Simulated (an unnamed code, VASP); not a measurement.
**ScAs5 in VASP and in the unnamed code**

```
Sc As
1.0
     5.35704    0.00000    0.00000
    -2.67852    4.63933    0.00000
     0.00000    0.00000    5.10709
Sc As
1 5
Direct
  0.00000 0.00000 0.00000
  0.00000 0.50000 0.50000
  0.33333 0.66667 0.00000
  0.66667 0.33333 0.00000
  0.50000 0.00000 0.50000
  0.50000 0.50000 0.50000
```

Change from the starting cell: species swapped into the TbCu5 type (P6/mmm, No. 191).

Alike in both runs: functional PBE; k mesh 12 × 12 × 8; occupations gaussian, width 0.1 eV; no spin polarisation.

The unnamed code relaxed the structure, and its values are those at the end. VASP's run is a single point on that final structure, the one shown.

|  | VASP | unnamed code |
| --- | --- | --- |
| version | VASP 6.6.1 | unnamed code |
| potentials or method | VASP PAW PBE potentials, release 64 (Sc_sv, As) | scalar-relativistic, plane waves, PAW |
| plane-wave cutoff (eV) | 520 | 420 |
| valence electrons in the cell | 36 | 86 |

The unnamed code gave:

* gap on the k mesh at the Fermi level (eV): none
* pressure (GPa): 0.0

Problem. Which values does VASP return?

Solution. gap on the k mesh at the Fermi level (eV): none; pressure (GPa): 0.2.

A gap of «none» marks a metal or a gap that the smearing closes. VASP's potentials hold 36 valence electrons a cell and the unnamed code's 86, so a difference there can come from the potentials and not from the codes.

Cost of the runs:

- unnamed code: 6.0 min of wall time on 1 thread of an Arm Neoverse V1, started by `dft run input.yaml --threads 1 --pin off --max-ram 2560MiB --backend cpu --events-out ev --progress --plain --runs-dir out`.

Each run was timed once on a host shared with other jobs, which can slow it. The unnamed code's time covers its whole relaxation, of 9 steps. The unnamed code was a development build.
